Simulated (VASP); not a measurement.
**C54O (a cell with a defect): single point with PBE**

System: C54O (a cell with a defect).

```
CELL_PARAMETERS angstrom
0.00000 5.35011 5.35011
5.35011 0.00000 5.35011
5.35011 5.35011 0.00000
ATOMIC_POSITIONS crystal
C 0.00027 0.99937 0.99818
C 0.99805 0.99649 0.33668
C 0.99971 0.99720 0.66695
C 0.01906 0.33957 0.96566
C 0.99611 0.33027 0.33160
C 0.00392 0.33132 0.65812
C 0.00030 0.66475 0.99815
C 0.00057 0.66509 0.33018
C 0.00388 0.66522 0.66066
C 0.33252 0.99582 0.00177
C 0.33205 0.99781 0.33380
C 0.33308 0.99711 0.66673
C 0.33221 0.33126 0.00005
C 0.33638 0.33014 0.33038
C 0.33556 0.32962 0.66503
C 0.33323 0.66493 0.99842
C 0.33545 0.66281 0.33249
C 0.33324 0.66415 0.66634
C 0.66671 0.99614 0.00470
C 0.66450 0.99854 0.33831
C 0.66493 0.98480 0.68284
C 0.66849 0.33836 0.98025
C 0.64579 0.30987 0.39473
C 0.66603 0.32957 0.67321
C 0.66844 0.66797 0.99279
C 0.66484 0.66242 0.33589
C 0.66717 0.66481 0.66338
C 0.08456 0.08297 0.07818
C 0.08168 0.08075 0.41669
C 0.08383 0.08132 0.74791
C 0.08249 0.41654 0.07655
C 0.08489 0.41433 0.41018
C 0.09622 0.41611 0.73203
C 0.08321 0.74899 0.08107
C 0.08521 0.74852 0.41308
C 0.08391 0.74795 0.74814
C 0.41594 0.08046 0.08469
C 0.41629 0.08074 0.41670
C 0.41582 0.07715 0.75419
C 0.41861 0.41620 0.07897
C 0.41308 0.41258 0.42207
C 0.41624 0.41385 0.75147
C 0.41820 0.74560 0.08236
C 0.41611 0.74779 0.41644
C 0.41688 0.74779 0.74853
C 0.75075 0.08493 0.08328
C 0.74145 0.06198 0.44921
C 0.74972 0.07712 0.75674
C 0.77113 0.43525 0.02017
C 0.74269 0.41253 0.43462
C 0.75146 0.41501 0.74165
C 0.75090 0.74465 0.08448
C 0.74978 0.74882 0.41481
C 0.75142 0.74548 0.74983
O 0.77660 0.30449 0.20744
```

* Program: VASP 6.6.1
* Task: single point
* Functional: PBE
* Potentials or basis: VASP PAW PBE potentials, release 64 (C, O)
* Cutoff: 520 eV
* k mesh: 2 × 2 × 2
* Occupations: gaussian, width 0.05 eV
* Spin: collinear spin
* Dipole correction: no
* Charge: -1
* Further INCAR settings: LREAL = Auto; ALGO = Normal; EDIFF = 1e-07; NBANDS = 148; NELECT = 223.0

```yaml
Largest_force: 0.439 eV/Å
Net_moment: 0.00 μB per cell
Valence_electrons_inside_the_program's_atomic_spheres: C 2.59, 2.55, 2.62, 2.58, 2.60, 2.57, 2.64, 2.56, 2.69, 2.65, 2.75, 2.66 (each value once); O 5.55
```

Forces in eV/Å, atoms in the order of the input:
```
C   -0.042  0.079 -0.006
C   -0.038  0.095 -0.154
C    0.031 -0.117 -0.039
C   -0.134  0.111  0.217
C    0.171  0.048  0.060
C   -0.072 -0.043 -0.048
C    0.064  0.030 -0.043
C   -0.116 -0.129  0.003
C    0.077  0.027  0.062
C    0.047 -0.172 -0.051
C   -0.035 -0.075  0.040
C    0.026  0.116  0.072
C   -0.056 -0.053 -0.081
C    0.039  0.038 -0.001
C    0.104 -0.009 -0.086
C    0.055 -0.038  0.049
C   -0.033  0.084 -0.017
C   -0.045  0.047 -0.023
C    0.050  0.007  0.076
C    0.074  0.133 -0.005
C   -0.158 -0.041  0.007
C    0.011 -0.056 -0.055
C    0.385  0.001 -0.210
C   -0.047  0.030 -0.008
C   -0.044  0.085 -0.078
C   -0.146  0.054 -0.032
C    0.107 -0.063 -0.024
C   -0.094  0.034  0.158
C   -0.076  0.040  0.010
C    0.117 -0.032  0.049
C   -0.144 -0.064 -0.001
C   -0.016 -0.051 -0.077
C    0.041  0.172 -0.003
C    0.073  0.041 -0.043
C    0.170 -0.050  0.054
C   -0.128 -0.027 -0.060
C    0.134  0.110  0.001
C   -0.027 -0.071  0.038
C   -0.021 -0.072 -0.068
C   -0.057  0.144  0.026
C   -0.081  0.041  0.076
C    0.068 -0.101  0.015
C   -0.077  0.037  0.015
C    0.048 -0.059 -0.049
C   -0.047  0.035  0.025
C   -0.044 -0.178 -0.060
C   -0.121  0.131 -0.214
C    0.044  0.085  0.049
C    0.006 -0.381  0.210
C    0.057 -0.015  0.049
C   -0.031  0.051  0.004
C   -0.028 -0.050 -0.009
C    0.047  0.052  0.089
C    0.010 -0.108  0.093
O   -0.098  0.095  0.000
```

Levels at points of the mesh, in eV from the Fermi level:
Spin up:
```
           k point  band 108  band 109  band 110  band 111  band 112  band 113  band 114  band 115
(0.00, 0.00, 0.00)     -5.54     -4.59     -4.43     -4.43     -0.46     -0.40     -0.39     -0.02
(0.50, 0.00, 0.00)     -5.50     -5.42     -5.27     -4.95      0.56      0.66      0.76      0.81
(0.00, 0.50, 0.00)     -5.50     -5.42     -5.27     -4.95      0.56      0.66      0.76      0.81
(0.00, 0.00, 0.50)     -5.44     -5.43     -5.21     -4.41      0.04      0.69      0.74      0.81
(0.50, 0.50, 0.50)     -5.52     -5.38     -5.36     -4.81      0.56      0.64      0.76      0.76
(0.50, 0.50, 0.00)     -5.81     -5.75     -5.40     -4.80      0.17      0.31      0.49      1.00
(0.00, 0.50, 0.50)     -5.85     -5.73     -5.61     -4.60      0.14      0.32      0.45      0.98
(0.50, 0.00, 0.50)     -5.85     -5.73     -5.62     -4.60      0.14      0.32      0.45      0.98
```
Spin down:
```tsv
k point	band 109	band 110	band 111	band 112	band 113	band 114
(0.00, 0.00, 0.00)	-4.59	-4.43	-4.43	-0.46	-0.40	-0.39
(0.50, 0.00, 0.00)	-5.42	-5.27	-4.95	0.56	0.66	0.76
(0.00, 0.50, 0.00)	-5.42	-5.27	-4.95	0.56	0.66	0.76
(0.00, 0.00, 0.50)	-5.43	-5.21	-4.41	0.04	0.69	0.74
(0.50, 0.50, 0.50)	-5.38	-5.36	-4.81	0.56	0.64	0.76
(0.50, 0.50, 0.00)	-5.75	-5.40	-4.80	0.17	0.31	0.49
(0.00, 0.50, 0.50)	-5.73	-5.61	-4.60	0.14	0.32	0.45
(0.50, 0.00, 0.50)	-5.73	-5.62	-4.60	0.14	0.32	0.45
```

Wall time 8.3 min on 1 × NVIDIA H100 80GB with 1 thread of AMD EPYC 7R13 Processor (Zen 3) (shared host), peak memory 1.8 GiB.

Caveat: the k points lie up to 0.51 Å⁻¹ apart; the cell carries a net charge on a neutralising background, which shifts energy and pressure; the cell is charged against a uniform background, so pressure and absolute levels hang on convention.
